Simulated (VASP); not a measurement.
# MgO2 (Pa-3) in VASP: a series of runs

MgO2 is run at these levels: r2SCAN+D4, PBEsol; tasks: single point.

All numbers are computed with VASP 6.6.1; they aren't measurements. Logs are shortened: lines on timing, memory, paths and dates and some standing lists are left out, and cuts for length are marked.

**1. The cell of the first run**

The structure is cubic, space group Pa-3 (No. 205). The conventional cell has a = 4.892 Å, b = 4.892 Å, c = 4.892 Å, α = 90.00°, β = 90.00°, γ = 90.00°. Within 2.8 Å of Mg (site symmetry -3) lie 6 O at 2.10 Å. O (site symmetry 3) has 1 O at 1.52 Å within 2.0 Å.

**2. Single point, r2SCAN+D4**

POSCAR

```
MgO2
1.0
    4.8921541314      0.0000000000      0.0000000000
    0.0000000000      4.8921541314      0.0000000000
    0.0000000000      0.0000000000      4.8921541314
Mg O
4 8
Direct
    0.0000000000      0.0000000000      0.0000000000
    0.5000000000      0.0000000000      0.5000000000
    0.5000000000      0.5000000000      0.0000000000
    0.0000000000      0.5000000000      0.5000000000
    0.5894244400      0.9105755600      0.0894244400
    0.9105755600      0.0894244400      0.5894244400
    0.0894244400      0.5894244400      0.9105755600
    0.4105755600      0.4105755600      0.4105755600
    0.5894244400      0.5894244400      0.5894244400
    0.9105755600      0.4105755600      0.0894244400
    0.0894244400      0.9105755600      0.4105755600
    0.4105755600      0.0894244400      0.9105755600
```

INCAR.step1

```
SYSTEM = MgO2
  ALGO = Normal
  EDIFF = 1E-5
  ENCUT = 660
  GGA = PE
  GGA_COMPAT = .False.
  ISMEAR = -1
  LASPH = .True.
  LCHARG = .False.
  LREAL = .False.
  LWAVE = .True.
  NBANDS = 56
  NELM = 120
  PREC = Accurate
  SIGMA = 0.05
```

INCAR.step2

```
SYSTEM = MgO2
  ALGO = Normal
  EDIFF = 1E-6
  ENCUT = 660
  GGA_COMPAT = .False.
  ISIF = 2
  ISMEAR = -1
  ISTART = 1
  IVDW = 13
  LASPH = .True.
  LCHARG = .True.
  LELF = .True.
  LMIXTAU = .True.
  LREAL = .False.
  LVHAR = .True.
  LWAVE = .False.
  METAGGA = R2SCAN
  NBANDS = 56
  NELM = 120
  PREC = Accurate
  SIGMA = 0.05
  VDW_A1 = 0.51559235
  VDW_A2 = 5.77342911
  VDW_S6 = 1.0
  VDW_S8 = 0.6018749
```

KPOINTS

```
k-points
0
Gamma
  6 6 6
  0 0 0
```

Potentials or basis: VASP PAW PBE potentials, release 64 (Mg_sv, O).

Started as:

```sh
$ cat potpaw_PBE.64/Mg_sv/POTCAR potpaw_PBE.64/O/POTCAR > POTCAR
$ cp INCAR.step1 INCAR
$ mpirun -np 1 vasp_std > vasp.out
$ cp INCAR.step2 INCAR
$ mpirun -np 1 vasp_std > vasp.out
```

OUTCAR:

```text
SYSTEM = MgO2
   EDIFF = 1E-6
   ENCUT = 660
   ISIF = 2
   ISMEAR = -1
   ISTART = 1
   IVDW = 13
   LASPH = .True.
   LREAL = .False.
   METAGGA = R2SCAN
   NELM = 120
   PREC = Accurate

 ion  position               nearest neighbor table
   1  0.000  0.000  0.000-   6 2.10  11 2.10   7 2.10  10 2.10   5 2.10  12 2.10
   2  0.500  0.000  0.500-   5 2.10  12 2.10   8 2.10   9 2.10  11 2.10   6 2.10
   3  0.500  0.500  0.000-   8 2.10   9 2.10   5 2.10   7 2.10  10 2.10  12 2.10
   4  0.000  0.500  0.500-   7 2.10  10 2.10   8 2.10   9 2.10   6 2.10  11 2.10
   5  0.589  0.911  0.089-  12 1.52   2 2.10   3 2.10   1 2.10
   6  0.911  0.089  0.589-  11 1.52   1 2.10   4 2.10   2 2.10
   7  0.089  0.589  0.911-  10 1.52   4 2.10   1 2.10   3 2.10
   8  0.411  0.411  0.411-   9 1.52   3 2.10   4 2.10   2 2.10
   9  0.589  0.589  0.589-   8 1.52   3 2.10   4 2.10   2 2.10
  10  0.911  0.411  0.089-   7 1.52   4 2.10   1 2.10   3 2.10
  11  0.089  0.911  0.411-   6 1.52   1 2.10   4 2.10   2 2.10
  12  0.411  0.089  0.911-   5 1.52   2 2.10   3 2.10   1 2.10

  LATTYP: Found a simple cubic cell.
 ALAT       =     4.8921541314

  Lattice vectors:

 A1 = (   4.8921541314,   0.0000000000,   0.0000000000)
 A2 = (   0.0000000000,   4.8921541314,   0.0000000000)
 A3 = (   0.0000000000,   0.0000000000,   4.8921541314)

Analysis of symmetry for initial positions (statically):
=====================================================================
 Subroutine PRICEL returns:
 Original cell was already a primitive cell.

 Routine SETGRP: Setting up the symmetry group for a
 simple cubic supercell.

 Subroutine GETGRP returns: Found 24 space group operations
 (whereof  6 operations were pure point group operations)
 out of a pool of 48 trial point group operations.

The static configuration has the point symmetry S_6 .
 The point group associated with its full space group is T_h .

Analysis of symmetry for dynamics (positions and initial velocities):
=====================================================================
 Subroutine PRICEL returns:
 Original cell was already a primitive cell.

 Routine SETGRP: Setting up the symmetry group for a
 simple cubic supercell.

 Subroutine GETGRP returns: Found 24 space group operations
 (whereof  6 operations were pure point group operations)
 out of a pool of 48 trial point group operations.

The dynamic configuration has the point symmetry S_6 .
 The point group associated with its full space group is T_h .

 Subroutine INISYM returns: Found 24 space group operations
 (whereof  6 operations are pure point group operations),
 and found     1 'primitive' translations

----------------------------------------------------------------------------------------

                                     Primitive cell

  volume of cell :     117.0848

  direct lattice vectors                    reciprocal lattice vectors
     4.892154131  0.000000000  0.000000000     0.204408932  0.000000000  0.000000000
     0.000000000  4.892154131  0.000000000     0.000000000  0.204408932  0.000000000
     0.000000000  0.000000000  4.892154131     0.000000000  0.000000000  0.204408932

  length of vectors
     4.892154131  4.892154131  4.892154131     0.204408932  0.204408932  0.204408932

  position of ions in fractional coordinates (direct lattice)
     0.000000000  0.000000000  0.000000000
     0.500000000  0.000000000  0.500000000
     0.500000000  0.500000000  0.000000000
     0.000000000  0.500000000  0.500000000
     0.589424440  0.910575560  0.089424440
     0.910575560  0.089424440  0.589424440
     0.089424440  0.589424440  0.910575560
     0.410575560  0.410575560  0.410575560
     0.589424440  0.589424440  0.589424440
     0.910575560  0.410575560  0.089424440
     0.089424440  0.910575560  0.410575560
     0.410575560  0.089424440  0.910575560

  ion indices of the primitive-cell ions
   primitive index   ion index
                 1           1
                 2           2
                 3           3
                 4           4
                 5           5
                 6           6
                 7           7
                 8           8
                 9           9
                10          10
                11          11
                12          12

----------------------------------------------------------------------------------------

 KPOINTS: k-points

Automatic generation of k-mesh.
 Grid dimensions read from file:
 generate k-points for:    6    6    6

 Generating k-lattice:

  Cartesian coordinates                     Fractional coordinates (reciprocal lattice)
     0.034068155  0.000000000  0.000000000     0.166666667  0.000000000  0.000000000
     0.000000000  0.034068155  0.000000000     0.000000000  0.166666667  0.000000000
     0.000000000  0.000000000  0.034068155     0.000000000  0.000000000  0.166666667

  Length of vectors
     0.034068155  0.034068155  0.034068155

  Shift w.r.t. Gamma in fractional coordinates (k-lattice)
     0.000000000  0.000000000  0.000000000

 Subroutine IBZKPT returns following result:
 ===========================================

 Found     24 irreducible k-points:

 Following reciprocal coordinates:
            Coordinates               Weight
  0.000000  0.000000  0.000000      1.000000
  0.166667  0.000000  0.000000      6.000000
  0.333333  0.000000  0.000000      6.000000
  0.500000  0.000000  0.000000      3.000000
  0.166667  0.166667  0.000000     12.000000
  0.333333  0.166667  0.000000     12.000000
[... 16 lines left out ...]
  0.500000  0.500000  0.333333      6.000000
  0.500000  0.500000  0.500000      1.000000
   k-points           NKPTS =     24   k-points in BZ     NKDIM =     24   number of bands    NBANDS=     56
   number of dos      NEDOS =    301   number of ions     NIONS =     12
   total plane-waves  NPLWV =  74088
   dimension x,y,z NGX =    42 NGY =   42 NGZ =   42
   dimension x,y,z NGXF=    84 NGYF=   84 NGZF=   84
   ions per type =               4   8
   NGX,Y,Z   is equivalent  to a cutoff of  14.27, 14.27, 14.27 a.u.
   NGXF,Y,Z  is equivalent  to a cutoff of  28.55, 28.55, 28.55 a.u.
 SYSTEM =  MgO2
   PREC   = accura    normal or accurate (medium, high low for compatibility)
   ISTART =      1    job   : 0-new  1-cont  2-samecut
   ICHARG =      0    charge: 1-file 2-atom 10-const
   ISPIN  =      1    spin polarized calculation?
   LNONCOLLINEAR =      F non collinear calculations
   LSORBIT =      F    spin-orbit coupling
   LASPH  =      T    aspherical Exc in radial PAW
   ENCUT  =  660.0 eV  48.51 Ry    6.96 a.u.  10.25 10.25 10.25*2*pi/ulx,y,z
   NELM   =    120;   NELMIN=  2; NELMDL=  0     # of ELM steps
   EDIFF  = 0.1E-05   stopping-criterion for ELM
   LREAL  =      F    real-space projection
   EDIFFG = 0.1E-04   stopping-criterion for IOM
   NSW    =      0    number of steps for IOM
   IBRION =     -1    ionic relax: 0-MD 1-quasi-New 2-CG
   NFREE  =      0    steps in history (QN), initial steepest desc. (CG)
   ISIF   =      2    stress and relaxation
   ISYM   =      2    0-nonsym 1-usesym 2-fastsym
   POTIM  = 0.5000    time-step for ionic-motion
   TEBEG  =    0.0;   TEEND  =   0.0 temperature during run
   PSTRESS=    0.0 pullay stress
   NELECT =      88.0000    total number of electrons
   NUPDOWN=      -1.0000    fix difference up-down
   EMIN   =  10.00;   EMAX   =-10.00  energy-range for DOS
   EFERMI =   0.00;   METHOD = LEGACY
   ISMEAR =    -1;   SIGMA  =   0.05  broadening in eV -4-tet -1-fermi 0-gaus
   EFERMI_NEDOS =   21; number of points for ismear=-14 and -15
   IALGO  =     38    algorithm
   IMIX   =      4    mixing-type and parameters
     AMIX     =   0.40;   BMIX     =  1.00
     AMIX_MAG =   1.60;   BMIX_MAG =  1.00
  volume/ion in A,a.u.               =       9.76        65.84
  Fermi-wavevector in a.u.,A,eV,Ry     =   1.488455  2.812771 30.143668  2.215497
  Thomas-Fermi vector in A             =   2.601487
   LORBIT       =      0    0 simple, 1 ext, 2 COOP (PROOUT), +10 PAW based schemes
   METAGGA = R2SCAN    functional components
   LHFCALC =     F    Hartree Fock is set to
   AEXX    =    0.0000 exact exchange contribution
   IVDW    =    13    specifies the selected vdW correction
   LEPSILON=     F    determine dielectric tensor
   LRPA    =     F    only Hartree local field effects (RPA)
 non-spin polarized calculation
  energy-cutoff  :      660.00
  volume of cell :      117.08
 maximum number of plane-waves:      4632
 NGX is ok and might be reduce to    42
   NGX = 21   NGY = 21   NGZ = 21

 number of electron      87.9999899 magnetization

 Free energy of the ion-electron system (eV)
  ---------------------------------------------------
  ext. energy  EPLUGINS =         0.00000000
  ---------------------------------------------------
  free energy    TOTEN  =       -87.36646427 eV

  energy without entropy =      -87.36646427  energy(sigma->0) =      -87.36646427

 E-fermi :   3.1483     XC(G=0): -11.4466

 val. band max:        1.9739264004   @ k =   0.0000   0.0000   0.0000
 cond. band min:       6.3647437526   @ k =   0.3333   0.1667   0.1667
 fundamental gap:      4.3908173522
 Fermi energy:         3.1483256417

 k-point     1 :       0.0000    0.0000    0.0000
  band No.  band energies     occupation
      1     -73.4595      2.00000
      2     -73.4582      2.00000
      3     -73.4582      2.00000
      4     -73.4582      2.00000
      5     -38.5969      2.00000
      6     -38.5969      2.00000
[... 1405 lines left out ...]
     55      14.1108      0.00000
     56      14.1108      0.00000

------------------------ aborting loop because EDIFF is reached ----------------------------------------

  DFT-D4 for vdW energy calculation

  Edisp (eV):   -0.66979

  FORCE on cell =-STRESS in cart. coord.  units (eV):
  Direction    XX          YY          ZZ          XY          YZ          ZX
  --------------------------------------------------------------------------------------
  -------------------------------------------------------------------------------------
  Total      -4.42416    -4.42416    -4.42416    -0.00000     0.00000     0.00000
  in kB     -60.53985   -60.53985   -60.53985    -0.00000     0.00000     0.00000
  external pressure =      -60.54 kB  Pullay stress =        0.00 kB

 VOLUME and BASIS-vectors are now :
 -----------------------------------------------------------------------------
  energy-cutoff  :      660.00
  volume of cell :      117.08
      direct lattice vectors                 reciprocal lattice vectors
     4.892154131  0.000000000  0.000000000     0.204408932  0.000000000  0.000000000
     0.000000000  4.892154131  0.000000000     0.000000000  0.204408932  0.000000000
     0.000000000  0.000000000  4.892154131     0.000000000  0.000000000  0.204408932

 POSITION                                       TOTAL-FORCE (eV/Angst)
 -----------------------------------------------------------------------------------
      0.00000      0.00000      0.00000         0.000000     -0.000000     -0.000000
      2.44608      0.00000      2.44608         0.000000     -0.000000     -0.000000
      2.44608      2.44608      0.00000         0.000000     -0.000000     -0.000000
      0.00000      2.44608      2.44608         0.000000     -0.000000     -0.000000
      2.88356      4.45468      0.43748        -0.151468      0.151468     -0.151468
      4.45468      0.43748      2.88356         0.151468     -0.151468     -0.151468
      0.43748      2.88356      4.45468        -0.151468     -0.151468      0.151468
      2.00860      2.00860      2.00860         0.151468      0.151468      0.151468
      2.88356      2.88356      2.88356        -0.151468     -0.151468     -0.151468
      4.45468      2.00860      0.43748         0.151468      0.151468     -0.151468
      0.43748      4.45468      2.00860        -0.151468      0.151468      0.151468
      2.00860      0.43748      4.45468         0.151468     -0.151468      0.151468
 -----------------------------------------------------------------------------------
    total drift:                                0.000000      0.000000     -0.000000

  FREE ENERGIE OF THE ION-ELECTRON SYSTEM (eV)
  ---------------------------------------------------
  free  energy   TOTEN  =       -88.0362495157 eV

  energy  without entropy=      -88.0362495156  energy(sigma->0) =      -88.03624952
```

It took 6.6 min on 1 thread of Intel Xeon 6975P-C (Granite Rapids), shared host; peak memory 0.37 GiB.

Results:

```
Free energy                : -88.0362 eV
Pressure                   : -6.1 GPa
Largest force              : 0.262 eV/Å
Band gap on the k mesh     : 4.39 eV (least direct gap 4.51 eV)
Dispersion energy per atom : -0.056 eV
```

Forces on the atoms (eV/Å):
```
Mg   0.000  0.000  0.000
Mg   0.000  0.000  0.000
Mg   0.000  0.000  0.000
Mg   0.000  0.000  0.000
O   -0.151  0.151 -0.151
O    0.151 -0.151 -0.151
O   -0.151 -0.151  0.151
O    0.151  0.151  0.151
O   -0.151 -0.151 -0.151
O    0.151  0.151 -0.151
O   -0.151  0.151  0.151
O    0.151 -0.151  0.151
```

Caveat: the cell stands under tension; the PAW data sets were made with another functional, which shifts forces and pressure a little. A k mesh can miss the band edges.

**3. Single point, PBEsol**

This run uses another cell than the first one, of 9.38 Å³/atom.

INCAR

```
SYSTEM = MgO2
PREC     = Accurate       ! precision mode
ENCUT    = 600            ! plane-wave cutoff, eV
EDIFF    = 1E-6           ! SCF threshold, eV
ISMEAR   = 0              ! smearing method
SIGMA    = 0.01           ! smearing width, eV
LREAL    = .FALSE.        ! projectors in reciprocal space
LASPH    = .TRUE.         ! aspherical terms in the spheres
NELM     = 120            ! most SCF steps
ALGO     = Normal         ! electronic algorithm
ISIF     = 2              ! what is computed and relaxed
LWAVE    = .FALSE.        ! write WAVECAR
LCHARG   = .FALSE.        ! write CHGCAR
GGA      = PS             ! functional
NBANDS   = 40             ! bands
GGA_COMPAT= .FALSE.
```

KPOINTS

```
Automatic mesh
0
G
  2 2 2
  0 0 0
```

POSCAR, as its differences from that of step 2:

```diff
@@ -2,5 +2,5 @@
 1.0
-    4.8921541314      0.0000000000      0.0000000000
-    0.0000000000      4.8921541314      0.0000000000
-    0.0000000000      0.0000000000      4.8921541314
+    4.8286124700      0.0000000000      0.0000000000
+    0.0000000000      4.8286124700      0.0000000000
+    0.0000000000      0.0000000000      4.8286124700
 Mg O
```

Potentials or basis: VASP PAW PBE potentials, release 64 (Mg, O).

Started as:

```sh
$ cat potpaw_PBE.64/Mg/POTCAR potpaw_PBE.64/O/POTCAR > POTCAR
$ mpirun -np 1 vasp_std > vasp.out
```

It took 32 s on 1 thread of Intel Xeon 8481C, shared host; peak memory 0.24 GiB.

Results (log left out):

```
Free energy            : -69.7960 eV
Pressure               : 0.2 GPa
Largest force          : 0.189 eV/Å
Band gap on the k mesh : 3.91 eV (least direct gap 4.03 eV)
```

Forces in eV/Å, atoms in the order of the input:
```
Mg   0.000  0.000  0.000
Mg   0.000  0.000  0.000
Mg   0.000  0.000  0.000
Mg   0.000  0.000  0.000
O   -0.109  0.109 -0.109
O    0.109 -0.109 -0.109
O   -0.109 -0.109  0.109
O    0.109  0.109  0.109
O   -0.109 -0.109 -0.109
O    0.109  0.109 -0.109
O   -0.109  0.109  0.109
O    0.109 -0.109  0.109
```

Levels at points of the mesh, in eV from the valence-band top:
```csv
k point,band 25,band 26,band 27,band 28,band 29,band 30,band 31,band 32
"(0.00, 0.00, 0.00)",-0.50,-0.50,0.00,0.00,4.48,4.50,4.50,4.50
"(0.50, 0.00, 0.00)",-0.73,-0.73,-0.12,-0.12,3.91,3.91,4.35,4.35
"(0.50, 0.50, 0.00)",-0.50,-0.50,-0.50,-0.50,4.12,4.12,4.12,4.12
"(0.50, 0.50, 0.50)",-0.57,-0.57,-0.57,-0.57,4.42,4.42,4.42,4.42
```

Caveat: the k points lie up to 0.65 Å⁻¹ apart; the PAW data sets were made with another functional, which shifts forces and pressure a little. A k mesh can miss the band edges.

(Continued in part 2 of 2.)
